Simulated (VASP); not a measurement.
Wanted: the native input for a VASP 6.6.1 run.

```yaml
Task: single point
Functional: LDA
Potentials_or_basis: VASP PAW LDA potentials, release 64 (H, Br)
Cutoff: 520 eV
k_mesh: 7 × 7 × 7
Occupations: fermi-dirac, width 0.02 eV
Spin: no spin polarisation
Dipole_correction: no
Further_INCAR_settings: ALGO = Normal; EDIFF = 1e-06; NBANDS = 11
```

The structure of HBr lies in POSCAR:

```
HBr
1.0
    0.0000000000      2.8200000000      3.0315000000
    2.7775000000      0.0000000000      3.0315000000
    2.7775000000      2.8200000000      0.0000000000
H Br
1 1
Direct
    0.0371891281     -0.1493131591     -0.0690033125
    0.4628108119      0.6493132191      0.7356700392
```

These files were run (other wordings do the same):

INCAR

```
SYSTEM = HBr
  PREC = Accurate
  ENCUT = 520
  EDIFF = 1E-6
  ISMEAR = -1
  SIGMA = 0.02
  LREAL = .FALSE.
  LASPH = .TRUE.
  NELM = 100
  ALGO = Normal
  ISIF = 2
  LWAVE = .FALSE.
  LCHARG = .TRUE.
  LELF = .TRUE.
  LVHAR = .TRUE.
  NBANDS = 11
```

KPOINTS

```
regular mesh
0
G
  7 7 7
  0 0 0
```

Potentials or basis: VASP PAW LDA potentials, release 64 (H, Br).

The run is started by

```console
$ cat potpaw_LDA.64/H/POTCAR potpaw_LDA.64/Br/POTCAR > POTCAR
$ mpirun -np 1 vasp_std > vasp.out
```

It gave:

```
Pressure               : -1.0 GPa
Largest force          : 0.018 eV/Å
Band gap on the k mesh : 3.48 eV, direct
```

It took 2.1 min on 1 thread of Intel Xeon 8259CL (shared host), peak memory 0.22 GiB.
